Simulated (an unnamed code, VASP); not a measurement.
HfTe6Mo in VASP and in the unnamed code

```
Hf Te Mo
1.0
     3.52068    2.03267    5.77312
    -3.52068    2.03267    5.77312
     0.00000   -4.06534    5.77312
Hf Te Mo
1 6 1
Direct
  0.50000 0.50000 0.50000
  0.06691 0.41466 0.78879
  0.41466 0.78879 0.06691
  0.78879 0.06691 0.41466
  0.93309 0.58534 0.21121
  0.58534 0.21121 0.93309
  0.21121 0.93309 0.58534
  0.00000 0.00000 0.00000
```

Change from the starting cell: species swapped into the CdPdF6 type (R-3, No. 148).

Alike in both runs: functional PBE; k mesh 3 × 3 × 3; occupations gaussian, width 0.2 eV; no spin polarisation.

The unnamed code relaxed the structure, and its values are those at the end. VASP's run is a single point on that final structure, the one shown.

|  | VASP | unnamed code |
| --- | --- | --- |
| version | VASP 6.6.1 | unnamed code |
| potentials or method | VASP PAW PBE potentials, release 64 (Hf_pv, Te, Mo_sv) | scalar-relativistic, plane waves, PAW |
| plane-wave cutoff (eV) | 500 | 420 |
| valence electrons in the cell | 60 | 136 |

|  | VASP | unnamed code | unnamed code less VASP |
| --- | --- | --- | --- |
| gap on the k mesh at the Fermi level (eV) | none | none | - |
| pressure (GPa) | -0.3 | -0.2 | +0.10 |
| rms of the force components (eV/Å) | 0.038 | 0.036 | -0.0027 |

A gap of «none» marks a metal or a gap that the smearing closes. The functional is the same, so the differences come from potentials, cutoffs and numerics. VASP's potentials hold 60 valence electrons a cell and the unnamed code's 136, so a difference there can come from the potentials and not from the codes.

The k mesh is coarse, so the values compare programs but aren't converged. Spin-orbit coupling is off throughout.

Time and hardware:

|  | VASP | unnamed code |
| --- | --- | --- |
| wall time | not given | 77 s |
| run on | 1 core | 1 thread |
| processor | Intel Xeon 8259CL | Intel Xeon Platinum 8259CL (Skylake/Cascade Lake) |
| launch command | `mpirun -np 1 vasp_std > vasp.out` | `dft run input.yaml --threads 1 --pin off --max-ram 2560MiB --backend cpu --events-out ev --progress --plain --runs-dir out` |

Each run was timed once on a shared host, so it is rough. The unnamed code's time covers its whole relaxation, of 8 steps. The unnamed code was a development build.
